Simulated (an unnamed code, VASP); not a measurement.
# In2Te2O: VASP beside the unnamed code

```
In Te O
1.0
    -2.23457    6.22826    2.91773
     2.23457   -6.22826    2.91773
     2.23457    6.22826   -2.91773
In Te O
2 2 1
Cartesian
  0.0000 7.9959 0.2385
  0.0000 4.4606 0.2385
  0.0000 1.8589 1.3413
  2.2346 4.3693 -1.5765
  0.0000 6.2283 1.2171
```

Alike in both runs: functional PBE; k mesh 4 × 4 × 4; occupations gaussian, width 0.15 eV; no spin polarisation.

The unnamed code relaxed the structure, and its values are those at the end. VASP's run is a single point on that final structure, the one shown.

|  | VASP | unnamed code |
| --- | --- | --- |
| version | VASP 6.6.1 | unnamed code |
| potentials or method | VASP PAW PBE potentials, release 64 (In_d, Te, O) | scalar-relativistic, plane waves, PAW |
| plane-wave cutoff (eV) | 520 | 420 |
| valence electrons in the cell | 44 | 64 |

|  | VASP | unnamed code | unnamed code less VASP |
| --- | --- | --- | --- |
| gap on the k mesh at the Fermi level (eV) | 1.14 | 1.15 | +0.017 |
| least direct gap on the mesh (eV) | 1.19 | 1.21 | +0.017 |
| pressure (GPa) | 0.6 | 0.5 | -0.08 |
| rms of the force components (eV/Å) | 0.050 | 0.034 | -0.0160 |

VASP's potentials hold 44 valence electrons a cell and the unnamed code's 64, so a difference there can come from the potentials and not from the codes.

The k mesh is coarse, so the values compare programs but aren't converged. Neither program's run includes spin-orbit coupling.

Cost of the runs:

|  | VASP | unnamed code |
| --- | --- | --- |
| wall time | not given | 244 s |
| run on | 1 core | 1 thread |
| processor | Intel Xeon 8259CL | Intel Xeon at 2.5 GHz (Skylake/Cascade Lake) |
| launch command | `mpirun -np 1 vasp_std > vasp.out` | `dft run input.yaml --threads 1 --pin off --max-ram 2560MiB --backend cpu --events-out ev --progress --plain --runs-dir out` |

Each run was timed once on a host shared with other jobs, which can slow it. The unnamed code's time covers its whole relaxation, of 9 steps. The unnamed code was a development build.
